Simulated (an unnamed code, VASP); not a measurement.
# MoS2 in VASP and in the unnamed code

```
Mo S
1.0
     3.18442    0.00000    0.00000
    -1.59221    2.75779    0.00000
     0.00000    0.00000   12.97453
Mo S
2 4
Direct
  0.33333 0.66667 0.25000
  0.66667 0.33333 0.75000
  0.33333 0.66667 0.63033
  0.66667 0.33333 0.13033
  0.33333 0.66667 0.86967
  0.66667 0.33333 0.36967
```

Alike in both runs: functional r2SCAN; k mesh 12 × 12 × 4; occupations gaussian, width 0.02 eV; no spin polarisation.

The unnamed code relaxed the structure, and its values are those at the end. VASP's run is a single point on that final structure, the one shown.

```csv
,VASP,unnamed code
version,VASP 6.6.1,unnamed code
potentials or method,"VASP PAW PBE potentials, release 64 (Mo_sv, S)","scalar-relativistic, plane waves, PAW"
plane-wave cutoff (eV),520,500
valence electrons in the cell,52,52
```

|  | VASP | unnamed code | unnamed code less VASP |
| --- | --- | --- | --- |
| gap on the k mesh at the Fermi level (eV) | 1.18 | 1.16 | -0.018 |
| least direct gap on the mesh (eV) | 1.73 | 1.72 | -0.008 |
| pressure (GPa) | 0.0 | 0.0 | -0.05 |

VASP's potentials were made for PBE, not for r2SCAN.

Cost of the runs:

- unnamed code: 80 s of wall time on 2 threads of an AMD EPYC 7B13 (Zen 3), started by `dft run input.yaml --threads 2 --pin off --max-ram 5120MiB --backend cpu --events-out ev --progress --plain --runs-dir out`.

Each run was timed once on a host shared with other jobs, which can slow it. The unnamed code's time covers its whole relaxation, of 8 steps. The unnamed code was a development build.
